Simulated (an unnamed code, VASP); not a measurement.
**MnO in VASP and in the unnamed code**

The input POSCAR:

```
MnO
1.0
    0.0000000000      2.2220003343      2.2220003343
    2.2220003343      0.0000000000      2.2220003343
    2.2220003343      2.2220003343      0.0000000000
Mn O
1 1
Direct
    0.0000000000      0.0000000000      0.0000000000
    0.5000000000      0.5000000000      0.5000000000
```

File INCAR.step1:

```
ALGO = Normal ; EDIFF = 1E-5
ENCUT = 520 ; GGA = PE
ISIF = 2 ; ISMEAR = 0
ISPIN = 2 ; KPAR = 4
LASPH = T ; LCHARG = F
LMAXMIX = 4 ; LORBIT = 11
LREAL = F ; LWAVE = T
MAGMOM = 4.7 0 ; NBANDS = 20
NELM = 150 ; PREC = Accurate
SIGMA = 0.05
```

File INCAR.step2:

```
AEXX = 0.4 ; ALGO = Normal
EDIFF = 1E-6 ; ENCUT = 520
GGA = PE ; HFSCREEN = 0.20787
ISIF = 2 ; ISMEAR = 0
ISPIN = 2 ; ISTART = 1
KPAR = 4 ; LASPH = T
LCHARG = F ; LHFCALC = T
LMAXMIX = 4 ; LORBIT = 11
LREAL = F ; LWAVE = F
MAGMOM = 4.7 0 ; NBANDS = 20
NELM = 150 ; PREC = Accurate
PRECFOCK = Normal ; SIGMA = 0.05
```

KPOINTS

```
k-points
0
Gamma
  8 8 8
```

Input for the unnamed code:

```yaml
crystal:
  lattice:
    - [0.0, 2.2220003343, 2.2220003343]
    - [2.2220003343, 0.0, 2.2220003343]
    - [2.2220003343, 2.2220003343, 0.0]
  atoms:
    - { symbol: Mn, position: [0.0, 0.0, 0.0], spin: 4.7 }
    - { symbol: O, position: [0.5, 0.5, 0.5] }
basis:
  ecutwfc: 420
  ecutrho_ratio: 4
kpoints:
  mp_grid: { grid: [8, 8, 8] }
hamiltonian:
  xc: { preset: hse06, exx: { coeff: 0.4, omega: 0.20787 } }
scf:
  occupations: { method: gaussian, width: 0.05 }
  n_extra_bands: 11
output:
  forces: true
  stress: true
  eigenvalues: true
  populations: true
  dos: { projected: true, de: 0.02 }
  write_density: true
  write_potential: true
  elf: true
  volumetric_format: npy
magnetization:
  spin_polarized: true
checkpoint:
  read: start.run
  write: ck
  compress: false
  write_wavefunctions: false
  write_every: 100000
```

Alike in both runs: task single point; functional PBE-based screened hybrid with a share of 0.4 of exact exchange and HFSCREEN = 0.20787; k mesh 8 × 8 × 8; occupations gaussian, width 0.05 eV; collinear spin.

|  | VASP | unnamed code |
| --- | --- | --- |
| version | VASP 6.6.1 | unnamed code |
| potentials or method | VASP PAW PBE potentials, release 64 (Mn_pv, O) | scalar-relativistic, plane waves, PAW |
| plane-wave cutoff (eV) | 520 | 420 |
| valence electrons in the cell | 19 | 21 |

```tsv
	VASP	unnamed code	unnamed code less VASP
gap on the k mesh at the Fermi level (eV)	2.49	2.51	+0.015
least direct gap on the mesh (eV)	5.02	5.04	+0.014
pressure (GPa)	-0.1	-0.9	-0.80
net moment per atom (μB)	2.50	2.50	-0.001
size of the moment on the site where the two differ most (μB)	4.62	4.35	-0.271
```

VASP's potentials were made for PBE, not for PBE-based screened hybrid. Site moments also hang on the region over which each program counts them. The functional is the same, so the differences come from potentials, cutoffs and numerics. VASP's potentials hold 19 valence electrons a cell and the unnamed code's 21, so a difference there can come from the potentials and not from the codes. The unnamed code's warnings: stability check not made, stress exchange threshold loose, stress scf threshold loose.

Run times:

- unnamed code: 25 s of wall time on 4 threads of an Arm Neoverse V2, started by `dft run input.yaml --threads 4 --pin off --max-ram 8192MiB --backend cpu --events-out ev --progress --plain --runs-dir out`.

Each time is that of a single run on a shared host, so it is rough. A time includes anything else that the run computed. The unnamed code was a development build.
